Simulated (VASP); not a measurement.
The system is BAs.

```
B As
1.0
     0.00000    2.39000    2.39000
     2.39000    0.00000    2.39000
     2.39000    2.39000    0.00000
B As
1 1
Direct
  0.00000 0.00000 0.00000
  0.25000 0.25000 0.25000
```

| Property | Result |
| --- | --- |
| Program | VASP 6.6.1 |
| Task | relaxation of cell and atoms |
| Functional | LDA |
| Potentials or basis | VASP PAW LDA potentials, release 64 (B, As) |
| Cutoff | 500 eV |
| k mesh | 8 × 8 × 8 |
| Occupations | gaussian, width 0.01 eV |
| Spin | no spin polarisation |

At the start: pressure -3.3 GPa; volume 13.65 Å³/atom.

Problem. Where does the relaxation end?

Solution. Over 3 steps the energy falls by 3.4 meV/atom and the volume is 13.33 Å³/atom (-2.3 %); space group F-43m (No. 216, to 0.1 Å) before and after.

Step by step:
| step | energy change (eV) | largest force (eV/Å) | pressure (GPa) | volume (Å³) |
| --- | --- | --- | --- | --- |
| 1 | 0.0000 | 0.0000 | -3.34 | 27.30 |
| 2 | -0.0029 | 0.0000 | 2.71 | 26.20 |
| 3 | -0.0068 | 0.0000 | -0.01 | 26.66 |

Final structure:
```cif
data_structure
_symmetry_space_group_name_H-M 'P 1'
_symmetry_Int_Tables_number 1
_cell_length_a 3.3534
_cell_length_b 3.3534
_cell_length_c 3.3534
_cell_angle_alpha 60.000
_cell_angle_beta 60.000
_cell_angle_gamma 60.000
_cell_volume 26.66
loop_
_atom_site_label
_atom_site_type_symbol
_atom_site_fract_x
_atom_site_fract_y
_atom_site_fract_z
_atom_site_occupancy
B1 B 0.00000 0.00000 0.00000 1
As1 As 0.25000 0.25000 0.25000 1
```

The LDA cell relaxation behind this (2 atoms in its input) took 18 s (wall time) on one MPI rank of Intel Xeon (Emerald Rapids). Command: `mpirun -np 1 vasp_std > vasp.out`. The host was shared, so the time is rough.
